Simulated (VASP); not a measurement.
Write the native input for VASP 6.6.1 that does the following.

| Property | Result |
| --- | --- |
| Task | single point |
| Functional | PBE |
| Potentials or basis | VASP PAW PBE potentials, release 64 (Cl, O) |
| Cutoff | 520 eV |
| k mesh | 16 × 16 × 16 |
| Occupations | fermi-dirac, width 0.0612256 eV |
| Spin | no spin polarisation |
| Dipole correction | no |
| Further INCAR settings | ALGO = Normal; EDIFF = 1e-06; NBANDS = 17 |

The structure of Cl2O (antifluorite type) lies in POSCAR:

```
Cl2O
1.0
    0.0000000000      3.0692285762      3.0692285762
    3.0692285762      0.0000000000      3.0692285762
    3.0692285762      3.0692285762      0.0000000000
Cl O
2 1
Direct
    0.2500000000      0.2500000000      0.2500000000
    0.7500000000      0.7500000000      0.7500000000
    0.0000000000      0.0000000000      0.0000000000
```

One way to write it, as run:

INCAR

```
PREC = Accurate
ENCUT = 520
EDIFF = 1E-6
ISMEAR = -1
SIGMA = 0.06122561905347299
LREAL = False
LASPH = True
NELM = 60
ALGO = Normal
ISIF = 2
LWAVE = False
LCHARG = False
GGA = PE
NBANDS = 17
```

KPOINTS

```
Automatic mesh
0
Gamma
  16 16 16
```

Potentials or basis: VASP PAW PBE potentials, release 64 (Cl, O).

Launch:

```sh
$ cat potpaw_PBE.64/Cl/POTCAR potpaw_PBE.64/O/POTCAR > POTCAR
$ mpirun -np 1 vasp_std > vasp.out
```

It gave:

| Item | Value |
| --- | --- |
| Pressure | -2.2 GPa |
| Band gap on the k mesh | zero (bands 10 and 11 overlap by 0.28 eV) |

Wall time 4 min on 1 thread of Oxide Virtual Turin-like Processor, with other jobs on the host, peak memory 0.21 GiB.
